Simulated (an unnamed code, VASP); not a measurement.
# OsI3 in VASP and in the unnamed code

The input INCAR:

```
ALGO     = Normal         # electronic algorithm
EDIFF    = 1E-6           # SCF threshold, eV
ENCUT    = 520            # plane-wave cutoff, eV
GGA      = PE             # functional
ISIF     = 2              # what is computed and relaxed
ISMEAR   = 0              # smearing method
ISPIN    = 2              # spin polarisation
LASPH    = True           # aspherical terms in the spheres
LCHARG   = False          # write CHGCAR
LDAU     = True           # DFT+U
LDAUJ    = 0 0          
LDAUL    = 2 -1           # shell
LDAUPRINT= 1            
LDAUTYPE = 2            
LDAUU    = 2 0            # U, eV
LMAXMIX  = 4              # l up to which the mixer works
LORBIT   = 11             # projections on sites
LREAL    = False          # projectors in reciprocal space
LWAVE    = False          # write WAVECAR
MAGMOM   = 0.5 0 0 0      # initial moments
NBANDS   = 26             # bands
NELM     = 150            # most SCF steps
PREC     = Accurate       # precision mode
SIGMA    = 0.05           # smearing width, eV
```

File KPOINTS:

```
k-points
0
Gamma
  6 6 6
```

The input POSCAR:

```
OsI3
1.0
    5.5370319512      0.0000000000      0.0000000000
    0.0000000000      5.5370319512      0.0000000000
    0.0000000000      0.0000000000      5.5370319512
Os I
1 3
Direct
    0.0000000000      0.0000000000      0.0000000000
    0.5000000000      0.0000000000      0.0000000000
    0.0000000000      0.0000000000      0.5000000000
    0.0000000000      0.5000000000      0.0000000000
```

Input for the unnamed code:

```yaml
crystal:
  lattice:
    - [5.5370319512, 0.0, 0.0]
    - [0.0, 5.5370319512, 0.0]
    - [0.0, 0.0, 5.5370319512]
  atoms:
    - { symbol: Os, position: [0.0, 0.0, 0.0], spin: 0.5 }
    - { symbol: I, position: [0.5, 0.0, 0.0] }
    - { symbol: I, position: [0.0, 0.0, 0.5] }
    - { symbol: I, position: [0.0, 0.5, 0.0] }
basis:
  ecutwfc: 420
  ecutrho_ratio: 4
kpoints:
  mp_grid: { grid: [6, 6, 6] }
hamiltonian:
  xc: pbe
  hubbard: { sites: [{ species: Os, l: d, u_eff: 2.0 }] }
scf:
  occupations: { method: gaussian, width: 0.05 }
  lower_state_search: "off"
output:
  forces: true
  stress: true
  eigenvalues: true
  populations: true
  hubbard: { sites: [{ species: Os, l: d }] }
magnetization:
  spin_polarized: true
checkpoint:
  read: start.run
  write: ck
  compress: false
  write_wavefunctions: false
  write_every: 100000
```

Alike in both runs: task single point; functional PBE; k mesh 6 × 6 × 6; occupations gaussian, width 0.05 eV; collinear spin; Hubbard terms Os d U = 2.0 eV.

```csv
,VASP,unnamed code
version,VASP 6.6.1,unnamed code
potentials or method,"VASP PAW PBE potentials, release 64 (Os, I)","scalar-relativistic, plane waves, PAW"
plane-wave cutoff (eV),520,420
valence electrons in the cell,29,67
```

```tsv
	VASP	unnamed code	unnamed code less VASP
gap on the k mesh at the Fermi level (eV)	none	none	-
pressure (GPa)	0.7	0.0	-0.72
net moment per atom (μB)	0.77	0.66	-0.114
size of the moment on the site where the two differ most (μB)	2.56	1.76	-0.794
```

The net moments are unlike, so the other rows may belong to different states. Site moments also hang on the region over which each program counts them. The programs project onto different local orbitals, so the same U acts differently, and such runs can settle in different states. A gap of «none» marks a metal or a gap that the smearing closes. VASP's potentials hold 29 valence electrons a cell and the unnamed code's 67, so a difference there can come from the potentials and not from the codes. The unnamed code's warnings: filled band counts differ across k points.

Spin-orbit coupling is off throughout.

Run times:

|  | VASP | unnamed code |
| --- | --- | --- |
| wall time | not given | 15 s |
| run on | 1 core | 2 threads |
| processor | Intel Xeon 6975P-C (Granite Rapids) | Arm Neoverse V2 |
| launch command | `mpirun -np 1 vasp_std > vasp.out` | `dft run input.yaml --threads 2 --pin off --max-ram 2662MiB --backend cpu --events-out ev --progress --plain --runs-dir out` |

Each run was timed once on a host shared with other jobs, which can slow it. A time includes anything else that the run computed. The unnamed code was a development build. These times show the scale of the cost.
